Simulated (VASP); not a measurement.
# Si8N (a cell with a defect) in VASP: a series of runs, part 2 of 2

VASP 6.6.1. The steps go on from the part before.

## (3) Single point, PBE

Input file INCAR:

```
SYSTEM = Si8N
ALGO = Normal
EDIFF = 1E-6
ENCUT = 520
GGA = PE
GGA_COMPAT = .False.
ISIF = 2
ISMEAR = 0
LASPH = .True.
LCHARG = .False.
LREAL = .False.
LWAVE = .False.
NBANDS = 28
NELM = 120
PREC = Accurate
SIGMA = 0.15
```

Input file KPOINTS:

```
k-points
0
Gamma
  6 6 6
  0 0 0
```

Input file POSCAR:

```
Si8N
1.0
    4.7218258405      2.7261474201      1.8874557466
   -4.7218258405      2.7261474201      1.8874557466
    0.0000000000     -5.4522948402      1.8874557466
Si N
8 1
Direct
    0.0198044603      0.7179030939      0.5216794332
    0.9801955397      0.2820969061      0.4783205668
    0.7140043589      0.7140043589      0.7140043589
    0.2820969061      0.4783205668      0.9801955397
    0.4783205668      0.9801955397      0.2820969061
    0.7179030939      0.5216794332      0.0198044603
    0.2859956411      0.2859956411      0.2859956411
    0.5216794332      0.0198044603      0.7179030939
    0.2179030939      0.0216794332     -0.9801955397
```

Potentials or basis: VASP PAW PBE potentials, release 64 (Si, N).

Launch:

```sh
$ cat potpaw_PBE.64/Si/POTCAR potpaw_PBE.64/N/POTCAR > POTCAR
$ mpirun -np 1 vasp_std > vasp.out
```

OUTCAR:

```text
SYSTEM = Si8N
   EDIFF = 1E-6
   ENCUT = 520
   GGA = PE
   ISIF = 2
   ISMEAR = 0
   LASPH = .True.
   LREAL = .False.
   NELM = 120
   PREC = Accurate

 ion  position               nearest neighbor table
   1  0.020  0.718  0.522-   2 2.36   9 2.37   3 2.38   8 2.39   6 2.39
   2  0.980  0.282  0.478-   1 2.36   7 2.38   5 2.39   4 2.39
   3  0.714  0.714  0.714-   9 2.37   8 2.38   1 2.38   6 2.38   7 2.42
   4  0.282  0.478  0.980-   6 2.36   7 2.38   5 2.39   2 2.39
   5  0.478  0.980  0.282-   9 1.88   8 2.36   7 2.38   4 2.39   2 2.39
   6  0.718  0.522  0.020-   4 2.36   3 2.38   8 2.39   1 2.39
   7  0.286  0.286  0.286-   9 1.56   5 2.38   2 2.38   4 2.38   3 2.42
   8  0.522  0.020  0.718-   5 2.36   3 2.38   6 2.39   1 2.39
   9  0.218  0.022  0.020-   7 1.56   5 1.88   3 2.37   1 2.37

  LATTYP: Found a trigonal (rhomboedric) cell.
 ALAT       =     5.7697494070
 COS(alpha) =    -0.3394793489

  Lattice vectors:

 A1 = (   4.7218258405,   2.7261474201,   1.8874557466)
 A2 = (  -4.7218258405,   2.7261474201,   1.8874557466)
 A3 = (   0.0000000000,  -5.4522948402,   1.8874557466)

Analysis of symmetry for initial positions (statically):
=====================================================================
 Subroutine PRICEL returns:
 Original cell was already a primitive cell.

 Routine SETGRP: Setting up the symmetry group for a
 trigonal (rhombohedral) supercell.

 Subroutine GETGRP returns: Found  1 space group operations
 (whereof  1 operations were pure point group operations)
 out of a pool of 12 trial point group operations.

The static configuration has the point symmetry C_1 .

Analysis of symmetry for dynamics (positions and initial velocities):
=====================================================================
 Subroutine PRICEL returns:
 Original cell was already a primitive cell.

 Routine SETGRP: Setting up the symmetry group for a
 trigonal (rhombohedral) supercell.

 Subroutine GETGRP returns: Found  1 space group operations
 (whereof  1 operations were pure point group operations)
 out of a pool of 12 trial point group operations.

The dynamic configuration has the point symmetry C_1 .

 Subroutine INISYM returns: Found  1 space group operations
 (whereof  1 operations are pure point group operations),
 and found     1 'primitive' translations

----------------------------------------------------------------------------------------

                                     Primitive cell

  volume of cell :     145.7764

  direct lattice vectors                    reciprocal lattice vectors
     4.721825841  2.726147420  1.887455747     0.105891241  0.061136337  0.176604582
    -4.721825841  2.726147420  1.887455747    -0.105891241  0.061136337  0.176604582
     0.000000000 -5.452294840  1.887455747     0.000000000 -0.122272673  0.176604582

  length of vectors
     5.769749407  5.769749407  5.769749407     0.214801734  0.214801734  0.214801734

  position of ions in fractional coordinates (direct lattice)
     0.019804460  0.717903094  0.521679433
     0.980195540  0.282096906  0.478320567
[... 51 lines left out ...]
 -0.000000 -0.000000  0.166667      2.000000
  0.333333  0.000000  0.000000      2.000000
  0.000000  0.333333  0.000000      2.000000
[... 16 lines left out ...]
 -0.166667  0.500000  0.000000      2.000000
  0.166667  0.000000  0.500000      2.000000
 [... further k-points ...]
   k-points           NKPTS =    112   k-points in BZ     NKDIM =    112   number of bands    NBANDS=     28
   number of dos      NEDOS =    301   number of ions     NIONS =      9
   total plane-waves  NPLWV = 110592
   dimension x,y,z NGX =    48 NGY =   48 NGZ =   48
   dimension x,y,z NGXF=    96 NGYF=   96 NGZF=   96
   ions per type =               8   1
   NGX,Y,Z   is equivalent  to a cutoff of  13.83, 13.83, 13.83 a.u.
   NGXF,Y,Z  is equivalent  to a cutoff of  27.66, 27.66, 27.66 a.u.
 SYSTEM =  Si8N
   PREC   = accura    normal or accurate (medium, high low for compatibility)
   ISTART =      0    job   : 0-new  1-cont  2-samecut
   ICHARG =      2    charge: 1-file 2-atom 10-const
   ISPIN  =      1    spin polarized calculation?
   LNONCOLLINEAR =      F non collinear calculations
   LSORBIT =      F    spin-orbit coupling
   LASPH  =      T    aspherical Exc in radial PAW
   ENCUT  =  520.0 eV  38.22 Ry    6.18 a.u.  10.73 10.73 10.73*2*pi/ulx,y,z
   NELM   =    120;   NELMIN=  2; NELMDL= -5     # of ELM steps
   EDIFF  = 0.1E-05   stopping-criterion for ELM
   LREAL  =      F    real-space projection
   EDIFFG = 0.1E-04   stopping-criterion for IOM
   NSW    =      0    number of steps for IOM
   IBRION =     -1    ionic relax: 0-MD 1-quasi-New 2-CG
   NFREE  =      0    steps in history (QN), initial steepest desc. (CG)
   ISIF   =      2    stress and relaxation
   ISYM   =      2    0-nonsym 1-usesym 2-fastsym
   POTIM  = 0.5000    time-step for ionic-motion
   TEBEG  =    0.0;   TEEND  =   0.0 temperature during run
   PSTRESS=    0.0 pullay stress
   NELECT =      37.0000    total number of electrons
   NUPDOWN=      -1.0000    fix difference up-down
   EMIN   =  10.00;   EMAX   =-10.00  energy-range for DOS
   EFERMI =   0.00;   METHOD = LEGACY
   ISMEAR =     0;   SIGMA  =   0.15  broadening in eV -4-tet -1-fermi 0-gaus
   EFERMI_NEDOS =   21; number of points for ismear=-14 and -15
   IALGO  =     38    algorithm
   IMIX   =      4    mixing-type and parameters
     AMIX     =   0.40;   BMIX     =  1.00
     AMIX_MAG =   1.60;   BMIX_MAG =  1.00
  volume/ion in A,a.u.               =      16.20       109.31
  Fermi-wavevector in a.u.,A,eV,Ry     =   1.036525  1.958748 14.617873  1.074383
  Thomas-Fermi vector in A             =   2.170919
   LORBIT       =      0    0 simple, 1 ext, 2 COOP (PROOUT), +10 PAW based schemes
   GGA     = PE    functional components
   LHFCALC =     F    Hartree Fock is set to
   AEXX    =    0.0000 exact exchange contribution
   IVDW    =     0    specifies the selected vdW correction
   LEPSILON=     F    determine dielectric tensor
   LRPA    =     F    only Hartree local field effects (RPA)
 non-spin polarized calculation
 Gauss-broadening in eV      SIGMA  =   0.15
  energy-cutoff  :      520.00
  volume of cell :      145.78
 maximum number of plane-waves:      3961
 NGX is ok and might be reduce to    48

 number of electron      36.9999999 magnetization

 Free energy of the ion-electron system (eV)
  ---------------------------------------------------
  ext. energy  EPLUGINS =         0.00000000
  ---------------------------------------------------
  free energy    TOTEN  =       -48.08805680 eV

  energy without entropy =      -48.05239170  energy(sigma->0) =      -48.07022425

 E-fermi :   7.2143     XC(G=0): -10.2643

 val. band max:        7.2100290913   @ k =   0.3333  -0.3333   0.5000
 cond. band min:       7.2293246576   @ k =  -0.0000  -0.1667   0.5000
 fundamental gap:      0.0192955663
 Fermi energy:         7.2142587767

 k-point     1 :       0.0000    0.0000    0.0000
  band No.  band energies     occupation
      1      -9.5760      2.00000
      2      -4.4237      2.00000
      3      -1.4178      2.00000
      4      -1.0568      2.00000
      5      -0.5086      2.00000
      6      -0.3485      2.00000
[... 733 lines left out ...]
     27      11.8794      0.00000
     28      12.2605      0.00000

 [... further k-points ...]

------------------------ aborting loop because EDIFF is reached ----------------------------------------

  FORCE on cell =-STRESS in cart. coord.  units (eV):
  Direction    XX          YY          ZZ          XY          YZ          ZX
  --------------------------------------------------------------------------------------
  -------------------------------------------------------------------------------------
  Total        8.1613102      4.8726766      5.7412173      2.9702675     -0.0953992     -7.8743664
  in kB       89.6980776     53.5538681     63.0996914     32.6451615     -1.0484994    -86.5443799
  external PRESSURE =      68.7838790 kB  Pullay stress =       0.0000000 kB

 VOLUME and BASIS-vectors are now :
 -----------------------------------------------------------------------------
  energy-cutoff  :      520.00
  volume of cell :      145.78
      direct lattice vectors                 reciprocal lattice vectors
     4.721825841  2.726147420  1.887455747     0.105891241  0.061136337  0.176604582
    -4.721825841  2.726147420  1.887455747    -0.105891241  0.061136337  0.176604582
     0.000000000 -5.452294840  1.887455747     0.000000000 -0.122272673  0.176604582

 POSITION                                       TOTAL-FORCE (eV/Angst)
 -----------------------------------------------------------------------------------
     -3.29630     -0.83325      2.37704        -0.148282      0.173281      0.197942
      3.29630      0.83325      3.28533         0.004502     -0.135160     -0.113667
      0.00000      0.00000      4.04295         0.538785      0.239140      0.307790
     -0.92653     -3.27130      3.28533        -0.426769      0.251185      0.320442
     -2.36977      2.43805      3.28533         0.949307      0.683887     -0.971458
      0.92653      3.27130      2.37704         0.113922      0.020805     -0.204857
      0.00000      0.00000      1.61941        -5.552593     -1.905010      4.084304
      2.36977     -2.43805      2.37704        -0.432347      0.263767     -0.232132
      0.92653      0.54516      0.48958         4.953475      0.408105     -3.388364
 -----------------------------------------------------------------------------------
    total drift:                               -0.000012     -0.000117     -0.000061

  FREE ENERGIE OF THE ION-ELECTRON SYSTEM (eV)
  ---------------------------------------------------
  free  energy   TOTEN  =       -48.0880568045 eV

  energy  without entropy=      -48.0523917013  energy(sigma->0) =      -48.07022425
```

It took 13 min on 1 thread of Oxide Virtual Turin-like, shared host; peak memory 0.5 GiB.

What came out:

* Free energy: -48.0881 eV
* Pressure: 6.9 GPa
* Largest force: 7.151 eV/Å
* Band gap on the k mesh: zero (an odd number of electrons rules out a gap without spin polarisation)

Forces on the atoms (eV/Å):
```
Si  -0.148  0.173  0.198
Si   0.005 -0.135 -0.114
Si   0.539  0.239  0.308
Si  -0.427  0.251  0.320
Si   0.949  0.684 -0.971
Si   0.114  0.021 -0.205
Si  -5.553 -1.905  4.084
Si  -0.432  0.264 -0.232
N    4.953  0.408 -3.388
```

Stress tensor (GPa, compression positive):
```
 8.97  3.26 -8.65
 3.26  5.36 -0.10
-8.65 -0.10  6.31
```

Levels at points of the mesh, in eV from the Fermi level:
```tsv
k point	band 17	band 18	band 19	band 20	band 21	band 22
(0.00, 0.00, 0.00)	-0.88	0.40	0.74	1.15	2.07	2.39
(0.50, 0.00, 0.00)	-1.28	-0.84	0.22	1.01	1.83	2.19
(0.00, 0.50, 0.00)	-1.48	-0.69	-0.06	0.93	1.64	2.33
(0.00, 0.00, 0.50)	-0.94	-0.82	0.39	0.58	1.95	2.17
(0.50, 0.50, 0.00)	-1.26	-0.68	-0.24	0.72	1.32	1.85
(0.50, 0.00, 0.50)	-1.18	-0.83	0.05	1.20	1.54	1.92
(0.00, 0.50, 0.50)	-1.47	-0.88	-0.14	0.96	1.59	1.83
(0.50, 0.50, 0.50)	-0.82	-0.25	0.50	1.41	2.31	2.88
```

Caveat: an odd number of electrons without spin polarisation forces a metal; a magnetic or distorted state may lie lower.
